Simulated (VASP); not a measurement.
The system is BeGeSb2.

```
Be Ge Sb
1.0
     4.14026    0.00000    0.00000
    -2.07013    3.58557    0.00000
     0.00000    0.00000    6.85998
Be Ge Sb
1 1 2
Direct
  0.33333 0.66667 0.97755
  0.66667 0.33333 0.52153
  0.33333 0.66667 0.34658
  0.66667 0.33333 0.90433
```

Base run:

```yaml
Program: VASP 6.6.1
Functional: PBEsol
Potentials_or_basis: VASP PAW PBE potentials, release 64 (Be, Ge_d, Sb)
Cutoff: 600 eV
k_mesh: 6 × 6 × 4
Occupations: fermi-dirac, width 0.02 eV
Spin: no spin polarisation
```

Its results: band gap on the k mesh zero (bands 13 and 14 overlap by 0.51 eV); pressure -0.8 GPa; largest force 0.179 eV/Å.

Q: After a change of settings the same cell gave: band gap on the k mesh zero (bands 13 and 14 overlap by 0.35 eV); pressure 0.2 GPa; largest force 0.029 eV/Å. Which change was it?
A. functional from PBEsol to r2SCAN; cutoff from 600 eV to 660 eV
B. occupations from fermi-dirac, width 0.02 eV to fermi-dirac, width 0.05 eV
C. functional from PBEsol to LDA; potentials or basis from VASP PAW PBE potentials, release 64 (Be, Ge_d, Sb) to VASP PAW LDA potentials, release 64 (Be, Ge_d, Sb)

A: A.

Caveats: the PAW data sets were made with another functional, which shifts forces and pressure a little; spin-orbit coupling is left out, which moves the levels of the heavy elements; semilocal functionals underestimate gaps, and a narrow one can read as zero (at least some runs).

Wall-clock times with 4 atoms in the input: PBEsol single point (2 runs), 33 to 59 s each; LDA single point, 52 s; r2SCAN single point, 3.4 min. They ran on one MPI rank of AMD EPYC (Zen 3) or Intel Xeon 8481C. Launch command: `mpirun -np 1 vasp_std > vasp.out`. The times give a sense of scale, and aren't a controlled comparison. The hosts were shared, so the times are rough.
